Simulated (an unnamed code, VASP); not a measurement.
Two plane-wave programs on BN

```xyz
4
Lattice="2.5061 0.0000 0.0000 -1.2531 2.1704 0.0000 0.0000 0.0000 6.5924" Properties=species:S:1:pos:R:3 pbc="T T T"
B    -0.4332    0.0213    3.2962
B     0.4340    1.4544    0.0000
N     0.4319   -0.0058    0.0000
N     0.8206    0.7070    3.2962
```

Change from the starting cell: mode 4 frozen in at -0.434 Å and mode 10 at +0.021 Å (largest displacements).

Alike in both runs: task single point; functional PBE; dispersion D3(BJ); k mesh 12 × 12 × 4; occupations methfessel-paxton of order 1, width 0.05 eV; no spin polarisation.

```csv
,VASP,unnamed code
version,VASP 6.6.1,unnamed code
potentials or method,"VASP PAW PBE potentials, release 64 (B, N)","scalar-relativistic, plane waves, PAW"
plane-wave cutoff (eV),520,520
valence electrons in the cell,16,16
```

|  | VASP | unnamed code | unnamed code less VASP |
| --- | --- | --- | --- |
| gap on the k mesh at the Fermi level (eV) | 3.30 | 3.31 | +0.008 |
| least direct gap on the mesh (eV) | 3.69 | 3.69 | +0.007 |
| pressure (GPa) | 0.6 | 0.5 | -0.04 |
| traceless stress, the component that is largest in VASP (GPa) | -2.79 | -2.88 | -0.082 |
| rms of the force components (eV/Å) | 0.650 | 0.651 | +0.0014 |

Atom by atom the forces differ by 0.001 eV/Å (rms over components).

Time and hardware:

- unnamed code: 11 s of wall time on 1 thread of an Arm Neoverse V1, started by `dft run input.yaml --threads 1 --pin off --max-ram 2048MiB --backend cpu --events-out ev --progress --plain --runs-dir out`.

Each time is that of a single run on a shared host, so it is rough. A run may also have computed things that aren't shown. The unnamed code was a development build.
